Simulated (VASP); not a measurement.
SrO: single point with PBE

Crystal: SrO.

```xyz
2
Lattice="0.0000 2.5698 2.5698 2.5698 0.0000 2.5698 2.5698 2.5698 0.0000" Properties=species:S:1:pos:R:3 pbc="T T T"
Sr   -0.1500    0.0000    0.0000
O     2.5698    2.5698    2.5698
```

This cell differs from its parent crystal: atom 1 (Sr) moved by (-0.150, +0.000) A along x and y.

```
Program             : VASP 6.6.1
Task                : single point
Functional          : PBE
Potentials or basis : VASP PAW PBE potentials, release 64 (Sr_sv, O)
Cutoff              : 600 eV
k mesh              : 8 × 8 × 8
Occupations         : gaussian, width 0.05 eV
Spin                : no spin polarisation
```

```json
{
 "Pressure": "4.0 GPa",
 "Largest force": "0.408 eV/Å",
 "Band gap on the k mesh": "3.32 eV (least direct gap 3.37 eV)"
}
```

Forces in eV/Å, atoms in the order of the input:
```
Sr   0.408  0.000  0.000
O   -0.408  0.000  0.000
```

Stress tensor (GPa, compression positive):
```
5.81 0.00 0.00
0.00 3.16 0.00
0.00 0.00 3.16
```

Levels at points of the mesh, in eV from the valence-band top:
```csv
k point,band 4,band 5,band 6,band 7,band 8,band 9,band 10,band 11,band 12,band 13
"(0.00, 0.00, 0.00)",-13.95,-13.89,-0.02,-0.02,0.00,4.03,6.28,6.37,6.37,8.45
"(0.50, 0.00, 0.00)",-14.04,-12.76,-2.12,-1.09,-1.07,6.58,8.33,8.93,9.05,11.83
"(0.50, 0.50, 0.00)",-14.32,-14.16,-0.39,-0.18,-0.04,3.50,7.81,10.28,10.46,11.16
"(0.00, 0.50, 0.50)",-14.32,-14.32,-0.34,-0.05,-0.05,3.32,7.78,10.26,10.27,11.16
```

Wall time 21 s on 1 thread of Intel(R) Xeon(R) Platinum 8488C (Sapphire Rapids) (shared host), peak memory 0.19 GiB.

Caveat: the cell differs from its parent crystal (atom 1 (Sr) moved by (-0.150, +0.000) A along x and y); the cell stands under pressure. A k mesh can miss the band edges.
